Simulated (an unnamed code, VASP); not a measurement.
ZnSe: VASP beside the unnamed code

The input INCAR:

```
PREC = Accurate
ENCUT = 500
EDIFF = 1E-6
ISMEAR = 0
SIGMA = 0.02
LREAL = F
LASPH = T
NELM = 120
ALGO = Normal
ISIF = 2
LWAVE = F
LCHARG = F
GGA = CA
NBANDS = 16
GGA_COMPAT = F
```

Contents of KPOINTS:

```
regular mesh
0
Gamma
  6 6 6
```

File POSCAR:

```
ZnSe
1.0
    0.0566760000      2.8621380000      2.8621380000
    2.8621380000      0.0566760000      2.8621380000
    2.8621380000      2.8621380000      0.0566760000
Zn Se
1 1
Direct
    0.0000000000      0.0000000000      0.0000000000
    0.2500000000      0.2500000000      0.2500000000
```

Input for the unnamed code:

```yaml
crystal:
  lattice:
    - [0.056676000000000004, 2.8621380000000003, 2.8621380000000003]
    - [2.8621380000000003, 0.056676000000000004, 2.8621380000000003]
    - [2.8621380000000003, 2.8621380000000003, 0.056676000000000004]
  atoms:
    - { symbol: Zn, position: [0.0, 0.0, 0.0] }
    - { symbol: Se, position: [0.25, 0.25, 0.25] }
basis:
  ecutwfc: 520.0
kpoints:
  mp_grid:
    grid: [6, 6, 6]
hamiltonian:
  xc: lda
scf:
  occupations:
    method: gaussian
    width: 0.02
output:
  stress: true
```

Alike in both runs: task single point; functional LDA; k mesh 6 × 6 × 6; occupations gaussian, width 0.02 eV; no spin polarisation.

|  | VASP | unnamed code |
| --- | --- | --- |
| version | VASP 6.6.1 | unnamed code |
| potentials or method | VASP PAW LDA potentials, release 64 (Zn, Se), cutoff 500 eV | plane waves, PAW |
| valence electrons in the cell | 18 | 28 |

|  | VASP | unnamed code | unnamed code less VASP |
| --- | --- | --- | --- |
| pressure (GPa) | -3.0 | -3.3 | -0.30 |
| traceless stress, the component that is largest in VASP (GPa) | -1.05 | -1.03 | +0.020 |

LDA's correlation is that of Perdew and Zunger in VASP and of Perdew and Wang (1992) in the unnamed code. VASP's potentials hold 18 valence electrons a cell and the unnamed code's 28, so a difference there can come from the potentials and not from the codes.
